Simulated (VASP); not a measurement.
# CdTe: electric field gradients with PBEsol

The system is CdTe.

```xyz
4
Lattice="3.0959 -3.1256 0.0000 3.0959 3.1256 0.0000 0.0000 0.0000 6.0907" Properties=species:S:1:pos:R:3 pbc="T T T"
Cd    3.0959    1.3938    4.5680
Cd    3.0959   -1.3938    1.5227
Te    3.0959   -1.6637    4.5680
Te    3.0959    1.6637    1.5227
```

This cell differs from its parent crystal: equal xx and yy strain of +1 %.

* Program: VASP 6.6.1
* Task: electric field gradients
* Functional: PBEsol
* Potentials or basis: VASP PAW PBE potentials, release 64 (Cd, Te)
* Cutoff: 400 eV
* k mesh: 9 × 9 × 6
* Occupations: fermi-dirac, width 0.05 eV
* Spin: no spin polarisation
* Dipole correction: no
* Further INCAR settings: ALGO = Normal; EDIFF = 1e-08; NBANDS = 26

The pressure is -4.1 GPa, the largest force is 0.071 eV/Å and the band gap on the k mesh is zero (bands 18 and 19 overlap by 1.19 eV). The largest electric field gradient by atom is Cd -10.7; Te -16.6 V/Å².

Forces on the atoms (eV/Å):
```
Cd   0.000  0.016  0.000
Cd   0.000 -0.016  0.000
Te   0.000  0.071  0.000
Te   0.000 -0.071  0.000
```

Stress tensor (GPa, compression positive):
```
-4.37  0.00  0.00
 0.00 -4.32  0.00
 0.00  0.00 -3.67
```

Levels at points of the mesh, in eV from the Fermi level:
| k point | band 14 | band 15 | band 16 | band 17 | band 18 | band 19 | band 20 | band 21 | band 22 | band 23 |
| --- | --- | --- | --- | --- | --- | --- | --- | --- | --- | --- |
| (0.00, 0.00, 0.00) | -1.99 | -1.96 | -1.33 | -0.43 | -0.40 | -0.30 | 0.12 | 4.21 | 6.88 | 7.03 |
| (0.00, 0.00, 0.50) | -2.88 | -1.24 | -1.24 | -1.20 | -1.20 | 1.66 | 1.66 | 5.03 | 5.03 | 5.50 |

Electric field gradients, principal values (V/Å²):
| atom | least | middle | greatest (by size) |
| --- | --- | --- | --- |
| 1 Cd | 2.893 | 7.837 | -10.730 |
| 2 Cd | 2.893 | 7.837 | -10.730 |
| 3 Te | 0.525 | 16.084 | -16.610 |
| 4 Te | 0.525 | 16.084 | -16.610 |

Run time: 4.9 min on 1 thread of Oxide Virtual Turin-like Processor, with other jobs on the host, peak memory 0.27 GiB.

Caveat: the cell differs from its parent crystal (equal xx and yy strain of +1 %); the cell stands under tension; without QUAD_EFG the Cq values of the log hold for a quadrupole moment of 1 mb, not for the nuclei; the PAW data sets were made with another functional, which shifts forces and pressure a little; spin-orbit coupling is left out, which moves the levels of the heavy elements.
